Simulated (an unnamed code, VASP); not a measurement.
Hf: VASP beside the unnamed code

The input POSCAR:

```
Hf
1.0
    0.0000000000      2.2200000000      2.2533000000
    2.2200000000      0.0000000000      2.2533000000
    2.2200000000      2.2200000000      0.0000000000
Hf
1
Direct
    0.0000000000      0.0000000000      0.0000000000
```

Contents of INCAR.step1:

```
SYSTEM = Hf
PREC = Accurate ; ENCUT = 520
ISMEAR = 0 ; SIGMA = 0.15
LREAL = .FALSE. ; LASPH = .TRUE.
NELM = 60 ; NBANDS = 11
GGA = PE ; ALGO = Normal
EDIFF = 1E-4 ; LWAVE = .TRUE.
LCHARG = .FALSE.
```

INCAR.step2

```
SYSTEM = Hf
PREC = Accurate ; ENCUT = 520
EDIFF = 1E-6 ; ISMEAR = 0
SIGMA = 0.15 ; LREAL = .FALSE.
LASPH = .TRUE. ; NELM = 60
ALGO = Normal ; ISIF = 2
LWAVE = .FALSE. ; LCHARG = .FALSE.
METAGGA = R2SCAN ; LMIXTAU = .TRUE.
NBANDS = 11 ; ISTART = 1
```

KPOINTS

```
regular mesh
0
G
  18 18 18
  0 0 0
```

Input for the unnamed code:

```yaml
crystal:
  lattice:
    - [0.0, 2.22, 2.2533]
    - [2.22, 0.0, 2.2533]
    - [2.22, 2.22, 0.0]
  atoms:
    - { symbol: Hf, position: [0.0, 0.0, 0.0] }
basis:
  ecutwfc: 500
kpoints:
  mp_grid: { grid: [18, 18, 18] }
hamiltonian:
  xc: r2scan
scf:
  occupations: { method: gaussian, width: 0.15 }
output:
  forces: true
  stress: true
  eigenvalues: true
```

Change from the starting cell: strain +0.0150 x Voigt [0, 0, 1, 0, 0, 0], atoms carried along.

Alike in both runs: task single point; functional r2SCAN; k mesh 18 × 18 × 18; occupations gaussian, width 0.15 eV; no spin polarisation.

|  | VASP | unnamed code |
| --- | --- | --- |
| version | VASP 6.6.1 | unnamed code |
| potentials or method | VASP PAW PBE potentials, release 64 (Hf_pv) | scalar-relativistic, plane waves, PAW |
| plane-wave cutoff (eV) | 520 | 500 |
| valence electrons in the cell | 10 | 26 |

|  | VASP | unnamed code | unnamed code less VASP |
| --- | --- | --- | --- |
| gap on the k mesh at the Fermi level (eV) | none | none | - |
| pressure (GPa) | 0.6 | 1.1 | +0.51 |
| traceless stress, the component that is largest in VASP (GPa) | -0.59 | -0.59 | +0.003 |

VASP's potentials were made for PBE, not for r2SCAN. A gap of «none» marks a metal or a gap that the smearing closes. VASP's potentials hold 10 valence electrons a cell and the unnamed code's 26, so a difference there can come from the potentials and not from the codes.

Neither program's run includes spin-orbit coupling.

Time and hardware:

- unnamed code: 22 s of wall time on 1 thread of an Arm Neoverse V1, started by `dft run input.yaml --threads 1 --pin off --max-ram 2560MiB --backend cpu --events-out ev --progress --plain --runs-dir out`.

Each run was timed once on a shared host, so it is rough. A time includes anything else that the run computed. The unnamed code was a development build.
